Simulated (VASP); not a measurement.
# KBr (P3m1) in VASP: relaxation of cell and atoms with PBE

Aim: the relaxation of cell and atoms of KBr with PBE.

Program: VASP 6.6.1. These are calculated values, not measurements. Logs are shortened: lines on timing, memory, paths and dates and some standing lists are left out, and cuts for length are marked.

**1. The cell of the first run**

It takes space group P3m1 (No. 156, trigonal). Conventional cell: a = 4.221 Å, b = 4.221 Å, c = 4.692 Å, α = 90.00°, β = 90.00°, γ = 120.00°. Within 4.3 Å of K (site symmetry 3m) lie 6 Br at 3.25 to 3.52 Å and 6 K at 4.22 Å. Within 4.3 Å of Br (site symmetry 3m) lie 6 K at 3.25 to 3.52 Å and 6 Br at 4.22 Å.

The cell was generated, and may not be a known phase.

**2. Relaxation of cell and atoms, PBE**

File INCAR:

```
SYSTEM = KBr
PREC = Accurate
ENCUT = 500
EDIFF = 1E-7
ISMEAR = 0
SIGMA = 0.15
LREAL = .False.
LASPH = .True.
NELM = 120
ALGO = Normal
ISIF = 3
LWAVE = .False.
LCHARG = .False.
GGA = PE
IBRION = 2
NSW = 36
EDIFFG = -0.08
GGA_COMPAT = .False.
NELMIN = 4
```

File KPOINTS:

```
Automatic mesh
0
Gamma
  4 4 3
  0 0 0
```

File POSCAR:

```
KBr
1.0
    4.2213945800      0.0000000000      0.0000000000
   -2.1106972900      3.6558349400      0.0000000000
    0.0000000000      0.0000000000      4.6918183200
K Br
1 1
Direct
    0.0000000000      0.0000000000      0.3888895900
    0.3333333300      0.6666666700      0.9312124600
```

Potentials or basis: VASP PAW PBE potentials, release 64 (K_sv, Br).

Started as:

```sh
> cat potpaw_PBE.64/K_sv/POTCAR potpaw_PBE.64/Br/POTCAR > POTCAR
> mpirun -np 1 vasp_std > vasp.out
```

OUTCAR:

```text
SYSTEM = KBr
   PREC = Accurate
   ENCUT = 500
   EDIFF = 1E-7
   ISMEAR = 0
   LREAL = .False.
   LASPH = .True.
   NELM = 120
   ISIF = 3
   GGA = PE
   IBRION = 2
   NSW = 36
   EDIFFG = -0.08
   NELMIN = 4

 ion  position               nearest neighbor table
   1  0.000  0.000  0.389-   2 3.25   2 3.25   2 3.25
   2  0.333  0.667  0.931-   1 3.25   1 3.25   1 3.25

  LATTYP: Found a hexagonal cell.
 ALAT       =     4.2213945800
 C/A-ratio  =     1.1114379931

  Lattice vectors:

 A1 = (   4.2213945800,   0.0000000000,   0.0000000000)
 A2 = (  -2.1106972900,   3.6558349400,   0.0000000000)
 A3 = (   0.0000000000,   0.0000000000,   4.6918183200)

Analysis of symmetry for initial positions (statically):
=====================================================================
 Subroutine PRICEL returns:
 Original cell was already a primitive cell.

 Routine SETGRP: Setting up the symmetry group for a
 hexagonal supercell.

 Subroutine GETGRP returns: Found  6 space group operations
 (whereof  6 operations were pure point group operations)
 out of a pool of 24 trial point group operations.

The static configuration has the point symmetry C_3v.

Analysis of symmetry for dynamics (positions and initial velocities):
=====================================================================
 Subroutine PRICEL returns:
 Original cell was already a primitive cell.

 Routine SETGRP: Setting up the symmetry group for a
 hexagonal supercell.

 Subroutine GETGRP returns: Found  6 space group operations
 (whereof  6 operations were pure point group operations)
 out of a pool of 24 trial point group operations.

The dynamic configuration has the point symmetry C_3v.

 Subroutine INISYM returns: Found  6 space group operations
 (whereof  6 operations are pure point group operations),
 and found     1 'primitive' translations

----------------------------------------------------------------------------------------

                                     Primitive cell

  volume of cell :      72.4075

  direct lattice vectors                    reciprocal lattice vectors
     4.221394580  0.000000000  0.000000000     0.236888540  0.136767663  0.000000000
    -2.110697290  3.655834940  0.000000000     0.000000000  0.273535325  0.000000000
     0.000000000  0.000000000  4.691818320     0.000000000  0.000000000  0.213136983

  length of vectors
     4.221394580  4.221394575  4.691818320     0.273535325  0.273535325  0.213136983

  position of ions in fractional coordinates (direct lattice)
     0.000000000  0.000000000  0.388889590
     0.333333330  0.666666670  0.931212460

  ion indices of the primitive-cell ions
   primitive index   ion index
                 1           1
                 2           2

----------------------------------------------------------------------------------------

 KPOINTS: Automatic mesh

Automatic generation of k-mesh.
 Grid dimensions read from file:
 generate k-points for:    4    4    3

 Generating k-lattice:

  Cartesian coordinates                     Fractional coordinates (reciprocal lattice)
     0.059222135  0.034191916  0.000000000     0.250000000  0.000000000  0.000000000
     0.000000000  0.068383831  0.000000000     0.000000000  0.250000000  0.000000000
     0.000000000  0.000000000  0.071045661     0.000000000  0.000000000  0.333333333

  Length of vectors
     0.068383831  0.068383831  0.071045661

  Shift w.r.t. Gamma in fractional coordinates (k-lattice)
     0.000000000  0.000000000  0.000000000

 Subroutine IBZKPT returns following result:
 ===========================================

 Found      9 irreducible k-points:

 Following reciprocal coordinates:
            Coordinates               Weight
  0.000000  0.000000  0.000000      1.000000
  0.250000 -0.000000  0.000000      6.000000
  0.500000 -0.000000  0.000000      3.000000
  0.250000  0.250000  0.000000      6.000000
  0.000000  0.000000  0.333333      2.000000
  0.250000 -0.000000  0.333333      6.000000
  0.000000  0.250000  0.333333      6.000000
  0.500000 -0.000000  0.333333      6.000000
  0.250000  0.250000  0.333333     12.000000
   k-points           NKPTS =      9   k-points in BZ     NKDIM =      9   number of bands    NBANDS=     12
   number of dos      NEDOS =    301   number of ions     NIONS =      2
   total plane-waves  NPLWV =  36864
   dimension x,y,z NGX =    32 NGY =   32 NGZ =   36
   dimension x,y,z NGXF=    64 NGYF=   64 NGZF=   72
   ions per type =               1   1
   NGX,Y,Z   is equivalent  to a cutoff of  12.60, 12.60, 12.76 a.u.
   NGXF,Y,Z  is equivalent  to a cutoff of  25.20, 25.20, 25.51 a.u.
 SYSTEM =  KBr
   PREC   = accura    normal or accurate (medium, high low for compatibility)
   ISTART =      0    job   : 0-new  1-cont  2-samecut
   ICHARG =      2    charge: 1-file 2-atom 10-const
   ISPIN  =      1    spin polarized calculation?
   LNONCOLLINEAR =      F non collinear calculations
   LSORBIT =      F    spin-orbit coupling
   LASPH  =      T    aspherical Exc in radial PAW
   ENCUT  =  500.0 eV  36.75 Ry    6.06 a.u.   7.70  7.70  8.55*2*pi/ulx,y,z
   NELM   =    120;   NELMIN=  4; NELMDL= -5     # of ELM steps
   EDIFF  = 0.1E-06   stopping-criterion for ELM
   LREAL  =      F    real-space projection
   EDIFFG = -.8E-01   stopping-criterion for IOM
   NSW    =     36    number of steps for IOM
   IBRION =      2    ionic relax: 0-MD 1-quasi-New 2-CG
   NFREE  =      1    steps in history (QN), initial steepest desc. (CG)
   ISIF   =      3    stress and relaxation
   ISYM   =      2    0-nonsym 1-usesym 2-fastsym
   POTIM  = 0.5000    time-step for ionic-motion
   TEBEG  =    0.0;   TEEND  =   0.0 temperature during run
   PSTRESS=    0.0 pullay stress
   NELECT =      16.0000    total number of electrons
   NUPDOWN=      -1.0000    fix difference up-down
   EMIN   =  10.00;   EMAX   =-10.00  energy-range for DOS
   EFERMI =   0.00;   METHOD = LEGACY
   ISMEAR =     0;   SIGMA  =   0.15  broadening in eV -4-tet -1-fermi 0-gaus
   EFERMI_NEDOS =   21; number of points for ismear=-14 and -15
   IALGO  =     38    algorithm
   IMIX   =      4    mixing-type and parameters
     AMIX     =   0.40;   BMIX     =  1.00
     AMIX_MAG =   1.60;   BMIX_MAG =  1.00
  volume/ion in A,a.u.               =      36.20       244.32
  Fermi-wavevector in a.u.,A,eV,Ry     =   0.989738  1.870334 13.328013  0.979581
  Thomas-Fermi vector in A             =   2.121358
   LORBIT       =      0    0 simple, 1 ext, 2 COOP (PROOUT), +10 PAW based schemes
   GGA     = PE    functional components
   LHFCALC =     F    Hartree Fock is set to
   AEXX    =    0.0000 exact exchange contribution
   IVDW    =     0    specifies the selected vdW correction
   LEPSILON=     F    determine dielectric tensor
   LRPA    =     F    only Hartree local field effects (RPA)
 conjugate gradient relaxation of ions
 non-spin polarized calculation
 Gauss-broadening in eV      SIGMA  =   0.15
  energy-cutoff  :      500.00
  volume of cell :       72.41
 maximum number of plane-waves:      1847
 NGX is ok and might be reduce to    32

--------------------------------------- Ionic step        1  -------------------------------------------

 number of electron      16.0000000 magnetization

 Free energy of the ion-electron system (eV)
  ---------------------------------------------------
  ext. energy  EPLUGINS =         0.00000000
  ---------------------------------------------------
  free energy    TOTEN  =        -5.95803597 eV

  energy without entropy =       -5.95803597  energy(sigma->0) =       -5.95803597

------------------------ aborting loop because EDIFF is reached ----------------------------------------

  FORCE on cell =-STRESS in cart. coord.  units (eV):
  Direction    XX          YY          ZZ          XY          YZ          ZX
  --------------------------------------------------------------------------------------
  -------------------------------------------------------------------------------------
  Total        0.9222078      0.9222078     -1.3496176      0.0000000      0.0000000      0.0000000
  in kB       20.4058958     20.4058957    -29.8632860      0.0000000      0.0000000      0.0000000
  external PRESSURE =       3.6495018 kB  Pullay stress =       0.0000000 kB

 VOLUME and BASIS-vectors are now :
 -----------------------------------------------------------------------------
  energy-cutoff  :      500.00
  volume of cell :       72.41
      direct lattice vectors                 reciprocal lattice vectors
     4.221394580  0.000000000  0.000000000     0.236888540  0.136767663  0.000000000
    -2.110697290  3.655834940  0.000000000     0.000000000  0.273535325  0.000000000
     0.000000000  0.000000000  4.691818320     0.000000000  0.000000000  0.213136983

 POSITION                                       TOTAL-FORCE (eV/Angst)
 -----------------------------------------------------------------------------------
      0.00000      0.00000      1.82460        -0.000000     -0.000000      0.188086
     -0.00000      2.43722      4.36908         0.000000      0.000000     -0.188086
 -----------------------------------------------------------------------------------
    total drift:                                0.000014     -0.000008     -0.000014

  FREE ENERGIE OF THE ION-ELECTRON SYSTEM (eV)
  ---------------------------------------------------
  free  energy   TOTEN  =        -5.9580359682 eV
[... 125 lines left out ...]
 VOLUME and BASIS-vectors are now :
 -----------------------------------------------------------------------------
  energy-cutoff  :      500.00
  volume of cell :       76.00
      direct lattice vectors                 reciprocal lattice vectors
     4.579044511  0.000000000  0.000000000     0.218386172  0.126085315  0.000000000
    -2.289522256  3.965568865 -0.000000000     0.000000000  0.252170630  0.000000000
     0.000000000 -0.000000000  4.185593135     0.000000000  0.000000000  0.238914765

 POSITION                                       TOTAL-FORCE (eV/Angst)
 -----------------------------------------------------------------------------------
      0.00000     -0.00000      1.66695         0.000000     -0.000000      0.097168
     -0.00000      2.64371      3.85846        -0.000000      0.000000     -0.097168
 -----------------------------------------------------------------------------------
    total drift:                                0.000016     -0.000009      0.000008

  FREE ENERGIE OF THE ION-ELECTRON SYSTEM (eV)
  ---------------------------------------------------
  free  energy   TOTEN  =        -6.1148788113 eV

  energy  without entropy=       -6.1148788112  energy(sigma->0) =       -6.11487881

--------------------------------------- Ionic step        6  -------------------------------------------

 number of electron      15.9999999 magnetization

 Free energy of the ion-electron system (eV)
  ---------------------------------------------------
  ext. energy  EPLUGINS =         0.00000000
  ---------------------------------------------------
  free energy    TOTEN  =        -6.11595177 eV

  energy without entropy =       -6.11595177  energy(sigma->0) =       -6.11595177

 E-fermi :  -1.0689     XC(G=0):  -7.0657

 val. band max:       -1.8097299012   @ k =   0.0000   0.0000   0.0000
 cond. band min:       2.2138306335   @ k =   0.0000   0.0000   0.0000
 fundamental gap:      4.0235605347
 Fermi energy:        -1.0688978044

 k-point     1 :       0.0000    0.0000    0.0000
  band No.  band energies     occupation
      1     -30.0383      2.00000
      2     -14.1490      2.00000
      3     -13.5138      2.00000
      4     -13.5138      2.00000
      5     -13.4702      2.00000
      6      -1.9911      2.00000
      7      -1.9911      2.00000
      8      -1.8097      2.00000
      9       2.2138      0.00000
     10       4.6141      0.00000
     11       6.8083      0.00000
     12       6.8083      0.00000

 k-point     2 :       0.2500   -0.0000    0.0000
  band No.  band energies     occupation
      1     -30.0363      2.00000
      2     -14.2388      2.00000
      3     -13.5235      2.00000
      4     -13.4688      2.00000
      5     -13.4007      2.00000
      6      -2.5431      2.00000
      7      -2.0481      2.00000
      8      -1.8244      2.00000
      9       3.3417      0.00000
     10       4.8974      0.00000
     11       5.8519      0.00000
     12       7.3795      0.00000
[... 116 lines left out ...]
 VOLUME and BASIS-vectors are now :
 -----------------------------------------------------------------------------
  energy-cutoff  :      500.00
  volume of cell :       77.25
      direct lattice vectors                 reciprocal lattice vectors
     4.603064903  0.000000000  0.000000000     0.217246557  0.125427358  0.000000000
    -2.301532452  3.986371134 -0.000000000     0.000000000  0.250854716  0.000000000
     0.000000000 -0.000000000  4.209754402     0.000000000  0.000000000  0.237543549

 POSITION                                       TOTAL-FORCE (eV/Angst)
 -----------------------------------------------------------------------------------
     -0.00000     -0.00000      1.68503        -0.000000     -0.000000      0.073413
     -0.00000      2.65758      3.87228         0.000000      0.000000     -0.073413
 -----------------------------------------------------------------------------------
    total drift:                                0.000016     -0.000009      0.000045

  FREE ENERGIE OF THE ION-ELECTRON SYSTEM (eV)
  ---------------------------------------------------
  free  energy   TOTEN  =        -6.1159517669 eV

  energy  without entropy=       -6.1159517669  energy(sigma->0) =       -6.11595177

 reached required accuracy - stopping structural energy minimisation
```

Run time: 52 s. Hardware: 1 thread of Intel Xeon 6975P-C (Granite Rapids), shared host; peak memory 0.19 GiB.

Results:

```yaml
Free_energy: -6.1160 eV
Relaxed_volume: 38.62 Å³/atom
Relaxed_cell: a = 4.603 Å, b = 4.603 Å, c = 4.210 Å, α = 90.00°, β = 90.00°, γ = 120.00°
Space_group_after_relaxing_to_0.1_Å: P3m1 (No. 156)
Energy_gained_by_relaxing: 79.0 meV/atom
Ionic_steps: 6
Pressure_after_relaxing: -0.2 GPa
Largest_force_after_relaxing: 0.073 eV/Å
Band_gap_on_the_k_mesh: 4.02 eV
```

Forces on the atoms (eV/Å):
```
K    0.000  0.000  0.073
Br   0.000  0.000 -0.073
```

Stress tensor (GPa, compression positive):
```
-0.19  0.00  0.00
 0.00 -0.19  0.00
 0.00  0.00 -0.10
```

The path:
| step | energy change (eV) | largest force (eV/Å) | pressure (GPa) | volume (Å³) |
| --- | --- | --- | --- | --- |
| 1 | 0.0000 | 0.1881 | 0.36 | 72.41 |
| 2 | -0.0754 | 0.1795 | 0.32 | 73.20 |
| 3 | -0.1526 | 0.1327 | 0.36 | 74.50 |
| 4 | -0.1526 | 0.1299 | 0.37 | 74.54 |
| 5 | -0.1568 | 0.0972 | 0.07 | 76.00 |
| 6 | -0.1579 | 0.0734 | -0.16 | 77.25 |

Final structure:
```
CELL_PARAMETERS angstrom
4.60306 0.00000 0.00000
-2.30153 3.98637 0.00000
0.00000 0.00000 4.20975
ATOMIC_POSITIONS crystal
K 0.00000 0.00000 0.40027
Br 0.33333 0.66667 0.91984
```

Caveat: the k points lie up to 0.50 Å⁻¹ apart in the final cell; the relaxation stopped at a loose force limit of 0.08 eV/Å, so its end isn't a converged minimum.
